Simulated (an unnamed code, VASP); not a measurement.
# AlAs: VASP beside the unnamed code

Contents of INCAR:

```
ALGO = Normal
EDIFF = 1E-6
ENCUT = 500
GGA = RE
GGA_COMPAT = F
ISIF = 2
ISMEAR = -1
IVDW = 13
LASPH = T
LCHARG = T
LELF = T
LREAL = F
LVHAR = T
LWAVE = F
NBANDS = 11
NELM = 120
PREC = Accurate
SIGMA = 0.1
```

KPOINTS

```
k-points
0
Gamma
  8 8 8
```

POSCAR

```
AlAs
1.0
    0.0000000000      2.8114034545      2.8114034545
    2.8114034545      0.0000000000      2.8114034545
    2.8114034545      2.8114034545      0.0000000000
As Al
1 1
Direct
    0.2500000000      0.2500000000      0.2500000000
    0.0000000000      0.0000000000      0.0000000000
```

input.yaml

```yaml
crystal:
  lattice:
    - [0.0, 2.8114034545, 2.8114034545]
    - [2.8114034545, 0.0, 2.8114034545]
    - [2.8114034545, 2.8114034545, 0.0]
  atoms:
    - { symbol: As, position: [0.25, 0.25, 0.25] }
    - { symbol: Al, position: [0.0, 0.0, 0.0] }
kpoints:
  mp_grid: { grid: [8, 8, 8] }
scf:
  occupations: { method: fermi_dirac, width: 0.1 }
hamiltonian:
  xc: revpbe
  dispersion: d4
  pseudopotentials: { kind: all_electron, lapw: { basis_error: 0.001 } }
output:
  forces: true
  stress: true
  eigenvalues: true
```

Change from the starting cell: volume scaled by 0.98.

Alike in both runs: task single point; functional revPBE; dispersion D4; k mesh 8 × 8 × 8; occupations fermi-dirac, width 0.1 eV; no spin polarisation.

```csv
,VASP,unnamed code
version,VASP 6.6.1,unnamed code
potentials or method,"VASP PAW PBE potentials, release 64 (As, Al), cutoff 500 eV","all-electron LAPW, scalar-relativistic"
```

```tsv
	VASP	unnamed code	unnamed code less VASP
gap on the k mesh at the Fermi level (eV)	1.45	1.46	+0.007
least direct gap on the mesh (eV)	2.32	2.32	-0.007
pressure (GPa)	0.9	0.8	-0.16
```

VASP's potentials were made for PBE, not for revPBE. The unnamed code ran all-electron here, and VASP with PAW potentials.

Time and hardware:

|  | VASP | unnamed code |
| --- | --- | --- |
| wall time | not given | 15 s |
| run on | 1 core | 1 thread |
| processor | Intel Xeon 8259CL | Intel Xeon at 2.7 GHz |
| launch command | `mpirun -np 1 vasp_std > vasp.out` | `dft run input.yaml --threads 1 --pin off --max-ram 3072MiB --backend cpu --events-out ev --progress --plain --runs-dir out` |

Each time is that of a single run on a host shared with other jobs, which can slow it. A time includes anything else that the run computed. The unnamed code was a development build. These times show the scale of the cost.
